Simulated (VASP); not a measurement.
Nb: single point with LDA

Nb:

```
Nb
1.0
     0.00000    2.11500    2.11500
     2.11500    0.00000    2.11500
     2.11500    2.11500    0.00000
Nb
1
Direct
  0.00000 0.00000 0.00000
```

This isn't the form of Nb at room conditions, which is bcc.

```
Program                : VASP 6.6.1
Task                   : single point
Functional             : LDA
Potentials or basis    : VASP PAW LDA potentials, release 64 (Nb_sv)
Cutoff                 : 500 eV
k mesh                 : 13 × 13 × 13
Occupations            : fermi-dirac, width 0.05 eV
Spin                   : collinear spin, zero start
Starting moments       : [0.0] μB
Fixed moment           : 0 μB
Dipole correction      : no
Further INCAR settings : ALGO = Normal; EDIFF = 1e-06; NBANDS = 16
```

```json
{
  "Pressure": "-10.5 GPa",
  "Net moment": "0.00 μB per cell",
  "Valence electrons inside the program's atomic spheres": "Nb 10.65"
}
```

Wall time 21 s on 1 thread of Intel(R) Xeon(R) Processor (Emerald Rapids), on a shared host, peak memory 0.16 GiB.

Caveat: the cell stands under tension; the total moment is fixed, so each spin has its own Fermi level.
